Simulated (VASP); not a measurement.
Write the native input for VASP 6.6.1 that does the following.

```
Task                   : single point
Functional             : PBE
Potentials or basis    : VASP PAW PBE potentials, release 64 (Na_pv, Bi_d, Au)
Cutoff                 : 500 eV
k mesh                 : 4 × 4 × 4
Occupations            : gaussian, width 0.1 eV
Spin                   : no spin polarisation
Dipole correction      : no
Further INCAR settings : ALGO = Normal; EDIFF = 1e-06; NBANDS = 32
```

The structure of Na3BiAu lies in POSCAR:

```
Na3BiAu
1.0
    5.4779775720      0.0000000000      0.0000000000
    0.0000000000      5.4779775720      0.0000000000
    0.0000000000      0.0000000000      5.4779775720
Na Bi Au
3 1 1
Direct
    0.5000000000      0.0000000000      0.0000000000
    0.0000000000      0.5000000000      0.0000000000
    0.0000000000      0.0000000000      0.5000000000
    0.5000000000      0.5000000000      0.5000000000
    0.0000000000      0.0000000000      0.0000000000
```

The cell was generated, and may not be a known phase.

These files were run (other wordings do the same):

INCAR

```
PREC     = Accurate       # precision mode
ENCUT    = 500            # plane-wave cutoff, eV
EDIFF    = 1E-6           # SCF threshold, eV
ISMEAR   = 0              # smearing method
SIGMA    = 0.1            # smearing width, eV
LREAL    = False          # projectors in reciprocal space
LASPH    = True           # aspherical terms in the spheres
NELM     = 120            # most SCF steps
ALGO     = Normal         # electronic algorithm
ISIF     = 2              # what is computed and relaxed
LWAVE    = False          # write WAVECAR
LCHARG   = True           # write CHGCAR
GGA      = PE             # functional
LELF     = True           # ELF
LVHAR    = True         
NBANDS   = 32             # bands
GGA_COMPAT= False
```

KPOINTS

```
regular mesh
0
Gamma
  4 4 4
```

Potentials or basis: VASP PAW PBE potentials, release 64 (Na_pv, Bi_d, Au).

Launch:

```bash
$ cat potpaw_PBE.64/Na_pv/POTCAR potpaw_PBE.64/Bi_d/POTCAR potpaw_PBE.64/Au/POTCAR > POTCAR
$ mpirun -np 1 vasp_std > vasp.out
```

Results of the run:

- Pressure: 0.1 GPa
- Band gap on the k mesh: zero (an odd number of electrons rules out a gap without spin polarisation)

Caveat: spin-orbit coupling is left out, which moves the levels of the heavy elements.

Wall time 51 s on 1 thread of Intel Xeon 8481C (shared host), peak memory 0.27 GiB.
